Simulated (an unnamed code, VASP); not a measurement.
## Two plane-wave programs on ReIrS4

```
Re Ir S
1.0
     0.00000    3.75302    3.75302
     3.75302    0.00000    3.75302
     3.75302    3.75302    0.00000
Re Ir S
1 1 4
Direct
  0.00000 0.00000 0.00000
  0.75000 0.75000 0.75000
  0.37500 0.87500 0.37500
  0.37500 0.37500 0.87500
  0.37500 0.37500 0.37500
  0.87500 0.37500 0.37500
```

Alike in both runs: task relaxation of cell and atoms; functional PBE; k mesh 4 × 4 × 4; occupations gaussian, width 0.1 eV; collinear spin.

|  | VASP | unnamed code |
| --- | --- | --- |
| version | VASP 6.6.1 | unnamed code |
| potentials or method | VASP PAW PBE potentials, release 64 (Re, Ir, S), cutoff 600 eV | scalar-relativistic, plane waves, PAW |
| valence electrons in the cell | 40 | 56 |

The unnamed code gave:

```
gap on the k mesh at the Fermi level, each at its own relaxed structure (eV) : none
net moment per atom (μB)                                                     : 0.00
relaxed volume (Å³/atom)                                                     : 14.71
relaxed length of the cell vector where the two differ most in proportion (Å)              : 4.997
```

Q: Which values does VASP return?

A: gap on the k mesh at the Fermi level, each at its own relaxed structure (eV): none; net moment per atom (μB): 0.00; relaxed volume (Å³/atom): 14.74; relaxed length of the cell vector where the two differ most in proportion (Å): 5.001.

A gap of «none» marks a metal or a gap that the smearing closes. VASP's potentials hold 40 valence electrons a cell and the unnamed code's 56, so a difference there can come from the potentials and not from the codes. The unnamed code's warnings: seeded moment not kept.

The k mesh is coarse, so the values compare programs but aren't converged. Spin-orbit coupling is off throughout. Noted on VASP's run: the volume moved by over 15 %.

Cost of the runs:

|  | VASP | unnamed code |
| --- | --- | --- |
| wall time | not given | 54 s |
| run on | 1 core | 1 thread |
| processor | Intel Xeon Platinum 8375C (Ice Lake) | Arm Neoverse V2 |
| launch command | `mpirun -np 1 vasp_std > vasp.out` | `dft run input.yaml --threads 1 --pin off --max-ram 2560MiB --backend cpu --events-out ev --progress --plain --runs-dir out` |

Each run was timed once on a shared host, so it is rough. The unnamed code's time covers its whole relaxation, of 5 steps. The unnamed code was a development build. These times show the scale of the cost.
